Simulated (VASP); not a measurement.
# CF4 in VASP: further runs

Runs on CF4. Level: PBE+D3(BJ). Tasks: single point, relaxation of the atoms.

Program: VASP 6.6.1. These are calculated values, not measurements. Logs are shortened: lines on timing, memory, paths and dates and some standing lists are left out, and cuts for length are marked.

## Step 1: The cell of the first run

The cell holds a disordered packing, 30 atoms: a = 8.173 Å, b = 8.173 Å, c = 8.173 Å, α = 90.00°, β = 90.00°, γ = 90.00°.

## Step 2: Single point, PBE+D3(BJ)

Contents of INCAR:

```
SYSTEM = CF4
  PREC = Accurate
  ENCUT = 520
  EDIFF = 1E-7
  ISMEAR = -1
  SIGMA = 0.05
  LREAL = Auto
  LASPH = .True.
  NELM = 60
  ALGO = Normal
  ISIF = 2
  LWAVE = .False.
  LCHARG = .False.
  GGA = PE
  IVDW = 12
  NBANDS = 117
```

Contents of KPOINTS:

```
Automatic mesh
0
Gamma
  1 1 1
  0 0 0
```

Contents of POSCAR:

```
CF4
1.0
    8.1733020000      0.0000000000      0.0000000000
    0.0000000000      8.1733020000      0.0000000000
    0.0000000000      0.0000000000      8.1733020000
C F
6 24
Direct
    0.8199134205      0.9996082367      0.1137483969
    0.2808167372      0.7727721305      0.0988951589
    0.1236464773      0.7975234489      0.6468010114
    0.6567235617      0.4707399776      0.8624543667
    0.0904040986      0.3780234720      0.4110089166
    0.6616297795      0.9711619612      0.6071719851
    0.6716135046      1.0717577792      0.0785484251
    0.7983187211      0.8421443377      0.1094416920
    0.9236780924      1.0357625351     -0.0075122637
    0.8749462580      1.0612479510      0.2613998602
    0.2407350175      0.8573890944      0.2474275391
    0.3144506345      0.8962840233     -0.0065701720
    0.4144102347      0.6751127023      0.1107875373
    0.1476514633      0.6967563416      0.0558892844
    0.0315906594      0.8021849676      0.7832697238
    0.0200286249      0.7426007261      0.5325387463
    0.1830227245      0.9569571759      0.6152592918
    0.2451518370      0.6889014991      0.6663524730
    0.7577965429      0.5898595207      0.9187229347
    0.5440396060      0.4364453926      0.9627687806
    0.6023147071      0.5216496344      0.7074129893
    0.7528658552      0.3451481421      0.8592243380
    0.0073532093      0.4649161379      0.3040876258
    0.0260604588      0.3711963659      0.5524327867
    0.1228022652      0.2122642721      0.3807151626
    0.2470482554      0.4436395474      0.4062739882
    0.6720539630      0.8493140227      0.5086928147
    0.5321227577      1.0814601002      0.5709565118
    0.6477675730      0.9287433647      0.7630453396
    0.8040446811      1.0390659736      0.5847697785
```

Potentials or basis: VASP PAW PBE potentials, release 64 (C, F).

Started as:

```bash
cat potpaw_PBE.64/C/POTCAR potpaw_PBE.64/F/POTCAR > POTCAR
mpirun -np 1 vasp_gam > vasp.out
```

OUTCAR:

```text
SYSTEM = CF4
   PREC = Accurate
   ENCUT = 520
   EDIFF = 1E-7
   ISMEAR = -1
   LREAL = Auto
   LASPH = .True.
   NELM = 60
   ISIF = 2
   GGA = PE
   IVDW = 12
 IVDW          = 12

 ion  position               nearest neighbor table
   1  0.820  1.000  0.114-   8 1.30   9 1.34   7 1.38  10 1.38
   2  0.281  0.773  0.099-  14 1.30  12 1.36  13 1.36  11 1.44
   3  0.124  0.798  0.647-  16 1.34  18 1.34  15 1.35  17 1.41
   4  0.657  0.471  0.862-  20 1.26  22 1.29  19 1.36  21 1.41
   5  0.090  0.378  0.411-  24 1.27  23 1.31  26 1.39  25 1.40
   6  0.662  0.971  0.607-  27 1.28  30 1.30  29 1.33  28 1.42
   7  0.672  0.072  0.079-   1 1.38
   8  0.798  0.842  0.109-   1 1.30
   9  0.924  0.036  0.992-   1 1.34
  10  0.875  0.061  0.261-   1 1.38
  11  0.241  0.857  0.247-   2 1.44
  12  0.314  0.896  0.993-   2 1.36
[... 16 lines left out ...]
  29  0.648  0.929  0.763-   6 1.33
  30  0.804  0.039  0.585-   6 1.30

  LATTYP: Found a simple cubic cell.
 ALAT       =     8.1733020000

  Lattice vectors:

 A1 = (   8.1733020000,   0.0000000000,   0.0000000000)
 A2 = (   0.0000000000,   8.1733020000,   0.0000000000)
 A3 = (   0.0000000000,   0.0000000000,   8.1733020000)

Analysis of symmetry for initial positions (statically):
=====================================================================
 Subroutine PRICEL returns:
 Original cell was already a primitive cell.

 Routine SETGRP: Setting up the symmetry group for a
 simple cubic supercell.

 Subroutine GETGRP returns: Found  1 space group operations
 (whereof  1 operations were pure point group operations)
 out of a pool of 48 trial point group operations.

The static configuration has the point symmetry C_1 .

Analysis of symmetry for dynamics (positions and initial velocities):
=====================================================================
 Subroutine PRICEL returns:
 Original cell was already a primitive cell.

 Routine SETGRP: Setting up the symmetry group for a
 simple cubic supercell.

 Subroutine GETGRP returns: Found  1 space group operations
 (whereof  1 operations were pure point group operations)
 out of a pool of 48 trial point group operations.

The dynamic configuration has the point symmetry C_1 .

 Subroutine INISYM returns: Found  1 space group operations
 (whereof  1 operations are pure point group operations),
 and found     1 'primitive' translations

----------------------------------------------------------------------------------------

                                     Primitive cell

  volume of cell :     546.0000

  direct lattice vectors                    reciprocal lattice vectors
     8.173302000  0.000000000  0.000000000     0.122349572  0.000000000  0.000000000
     0.000000000  8.173302000  0.000000000     0.000000000  0.122349572  0.000000000
     0.000000000  0.000000000  8.173302000     0.000000000  0.000000000  0.122349572

  length of vectors
     8.173302000  8.173302000  8.173302000     0.122349572  0.122349572  0.122349572

  position of ions in fractional coordinates (direct lattice)
     0.819913421  0.999608237  0.113748397
     0.280816737  0.772772131  0.098895159
     0.123646477  0.797523449  0.646801011
     0.656723562  0.470739978  0.862454367
     0.090404099  0.378023472  0.411008917
     0.661629779  0.971161961  0.607171985
[... 22 lines left out ...]
     0.647767573  0.928743365  0.763045340
     0.804044681  0.039065974  0.584769778

  ion indices of the primitive-cell ions
   primitive index   ion index
                 1           1
                 2           2
                 3           3
                 4           4
                 5           5
                 6           6
[... 22 lines left out ...]
                29          29
                30          30

----------------------------------------------------------------------------------------

 KPOINTS: Automatic mesh

Automatic generation of k-mesh.
 Grid dimensions read from file:
 generate k-points for:    1    1    1

 Generating k-lattice:

  Cartesian coordinates                     Fractional coordinates (reciprocal lattice)
     0.122349572  0.000000000  0.000000000     1.000000000  0.000000000  0.000000000
     0.000000000  0.122349572  0.000000000     0.000000000  1.000000000  0.000000000
     0.000000000  0.000000000  0.122349572     0.000000000  0.000000000  1.000000000

  Length of vectors
     0.122349572  0.122349572  0.122349572

  Shift w.r.t. Gamma in fractional coordinates (k-lattice)
     0.000000000  0.000000000  0.000000000

 Subroutine IBZKPT returns following result:
 ===========================================

 Found      1 irreducible k-points:

 Following reciprocal coordinates:
            Coordinates               Weight
  0.000000  0.000000  0.000000      1.000000
   k-points           NKPTS =      1   k-points in BZ     NKDIM =      1   number of bands    NBANDS=    117
   number of dos      NEDOS =    301   number of ions     NIONS =     30
   total plane-waves  NPLWV = 262144
   dimension x,y,z NGX =    64 NGY =   64 NGZ =   64
   dimension x,y,z NGXF=   128 NGYF=  128 NGZF=  128
   ions per type =               6  24
   NGX,Y,Z   is equivalent  to a cutoff of  13.02, 13.02, 13.02 a.u.
   NGXF,Y,Z  is equivalent  to a cutoff of  26.04, 26.04, 26.04 a.u.
 SYSTEM =  CF4
   PREC   = accura    normal or accurate (medium, high low for compatibility)
   ISTART =      0    job   : 0-new  1-cont  2-samecut
   ICHARG =      2    charge: 1-file 2-atom 10-const
   ISPIN  =      1    spin polarized calculation?
   LNONCOLLINEAR =      F non collinear calculations
   LSORBIT =      F    spin-orbit coupling
   LASPH  =      T    aspherical Exc in radial PAW
   ENCUT  =  520.0 eV  38.22 Ry    6.18 a.u.  15.20 15.20 15.20*2*pi/ulx,y,z
   NELM   =     60;   NELMIN=  2; NELMDL= -5     # of ELM steps
   EDIFF  = 0.1E-06   stopping-criterion for ELM
   LREAL  =      T    real-space projection
   EDIFFG = 0.1E-05   stopping-criterion for IOM
   NSW    =      0    number of steps for IOM
   IBRION =     -1    ionic relax: 0-MD 1-quasi-New 2-CG
   NFREE  =      0    steps in history (QN), initial steepest desc. (CG)
   ISIF   =      2    stress and relaxation
   ISYM   =      2    0-nonsym 1-usesym 2-fastsym
   POTIM  = 0.5000    time-step for ionic-motion
   TEBEG  =    0.0;   TEEND  =   0.0 temperature during run
   PSTRESS=    0.0 pullay stress
   NELECT =     192.0000    total number of electrons
   NUPDOWN=      -1.0000    fix difference up-down
   EMIN   =  10.00;   EMAX   =-10.00  energy-range for DOS
   EFERMI =   0.00;   METHOD = LEGACY
   ISMEAR =    -1;   SIGMA  =   0.05  broadening in eV -4-tet -1-fermi 0-gaus
   EFERMI_NEDOS =   21; number of points for ismear=-14 and -15
   IALGO  =     38    algorithm
   IMIX   =      4    mixing-type and parameters
     AMIX     =   0.40;   BMIX     =  1.00
     AMIX_MAG =   1.60;   BMIX_MAG =  1.00
  volume/ion in A,a.u.               =      18.20       122.82
  Fermi-wavevector in a.u.,A,eV,Ry     =   1.155521  2.183617 18.166878  1.335228
  Thomas-Fermi vector in A             =   2.292148
   LORBIT       =      0    0 simple, 1 ext, 2 COOP (PROOUT), +10 PAW based schemes
   GGA     = PE    functional components
   LHFCALC =     F    Hartree Fock is set to
   AEXX    =    0.0000 exact exchange contribution
   IVDW    =    12    specifies the selected vdW correction
   LEPSILON=     F    determine dielectric tensor
   LRPA    =     F    only Hartree local field effects (RPA)
 non-spin polarized calculation
  energy-cutoff  :      520.00
  volume of cell :      546.00
 maximum number of plane-waves:      7386
 NGX is ok and might be reduce to    64
   NGX = 31   NGY = 31   NGZ = 31

 number of electron     192.0000076 magnetization

 Free energy of the ion-electron system (eV)
  ---------------------------------------------------
  ext. energy  EPLUGINS =         0.00000000
  ---------------------------------------------------
  free energy    TOTEN  =      -151.41154240 eV

  energy without entropy =     -151.41154240  energy(sigma->0) =     -151.41154240

 E-fermi :  -4.5649     XC(G=0):  -6.5965

 val. band max:       -5.7944150373   @ k =   0.0000   0.0000   0.0000
 cond. band min:       2.3315235068   @ k =   0.0000   0.0000   0.0000
 fundamental gap:      8.1259385441
 Fermi energy:        -4.5648602487

 k-point     1 :       0.0000    0.0000    0.0000
  band No.  band energies     occupation
      1     -31.4322      2.00000
      2     -31.2396      2.00000
      3     -31.1030      2.00000
      4     -30.7624      2.00000
      5     -30.7424      2.00000
      6     -30.6119      2.00000
[... 100 lines left out ...]
    107       5.4397      0.00000
    108       5.5717      0.00000
 [bands above 108 left out]

------------------------ aborting loop because EDIFF is reached ----------------------------------------

 Edisp (eV)   -0.90174

 E8    (eV) :    -0.2071

  FORCE on cell =-STRESS in cart. coord.  units (eV):
  Direction    XX          YY          ZZ          XY          YZ          ZX
  --------------------------------------------------------------------------------------
  -------------------------------------------------------------------------------------
  Total       2.33652     2.80460     5.06373     4.84061     4.31942    -3.27219
  in kB       6.85625     8.22979    14.85897    14.20425    12.67486    -9.60187
  external pressure =        9.98 kB  Pullay stress =        0.00 kB

 VOLUME and BASIS-vectors are now :
 -----------------------------------------------------------------------------
  energy-cutoff  :      520.00
  volume of cell :      546.00
      direct lattice vectors                 reciprocal lattice vectors
     8.173302000  0.000000000  0.000000000     0.122349572  0.000000000  0.000000000
     0.000000000  8.173302000  0.000000000     0.000000000  0.122349572  0.000000000
     0.000000000  0.000000000  8.173302000     0.000000000  0.000000000  0.122349572

 POSITION                                       TOTAL-FORCE (eV/Angst)
 -----------------------------------------------------------------------------------
      6.70140      8.17010      0.92970        -0.753019      1.977771     -0.291115
      2.29520      6.31610      0.80830         0.428215      2.740869      1.534137
      1.01060      6.51840      5.28650        -0.480406      1.054548      0.519476
      5.36760      3.84750      7.04910         2.388810      2.138202     -1.909996
      0.73890      3.08970      3.35930         4.007508     -1.967114     -1.488035
      5.40770      7.93760      4.96260        -0.868946      2.133174      0.477883
[... 22 lines left out ...]
      5.29440      7.59090      6.23660        -0.609659     -0.488373      0.566878
      6.57170      0.31930      4.77950         1.892964      2.759882      0.483709
 -----------------------------------------------------------------------------------
    total drift:                               -0.008366     -0.008535      0.001009

  FREE ENERGIE OF THE ION-ELECTRON SYSTEM (eV)
  ---------------------------------------------------
  free  energy   TOTEN  =      -152.3132828200 eV

  energy  without entropy=     -152.3132828200  energy(sigma->0) =     -152.31328282
```

Wall time 2.2 min (1 thread of Intel Xeon Platinum 8259CL at 2.50GHz (Skylake/Cascade Lake), shared host); peak memory 0.5 GiB.

What came out:

| Property | Result |
| --- | --- |
| Free energy | -152.3133 eV |
| Pressure | 1.0 GPa |
| Largest force | 4.706 eV/Å |
| Dispersion energy per atom | -0.030 eV |

Forces in eV/Å, atoms in the order of the input:
```
C   -0.753  1.978 -0.291
C    0.428  2.741  1.534
C   -0.480  1.055  0.519
C    2.389  2.138 -1.910
C    4.008 -1.967 -1.488
C   -0.869  2.133  0.478
F    0.596 -0.026  0.523
F   -0.048 -1.529  1.104
F    0.548  0.678  0.198
F   -0.513 -0.998 -1.447
F    1.032 -1.480 -1.105
F    0.170 -0.524 -0.197
F   -1.202  0.595  0.426
F   -0.376 -1.200 -0.306
F    0.419  0.395  0.295
F    0.486  0.402 -1.016
F   -0.653 -2.444  0.141
F    0.224  0.613 -0.159
F   -0.568  1.201  0.154
F   -3.303  0.054  1.547
F    0.160 -0.897  1.574
F    1.426 -2.811 -1.619
F   -1.060 -0.522 -0.572
F   -1.479  1.289  2.758
F   -0.715  0.960 -1.335
F   -0.594  0.265  0.650
F   -1.997 -2.954 -1.636
F    1.442 -1.418  0.128
F   -0.610 -0.488  0.567
F    1.893  2.760  0.484
```

Caveat: the k points lie up to 0.77 Å⁻¹ apart.

(Part 1 of 3 ends here.)
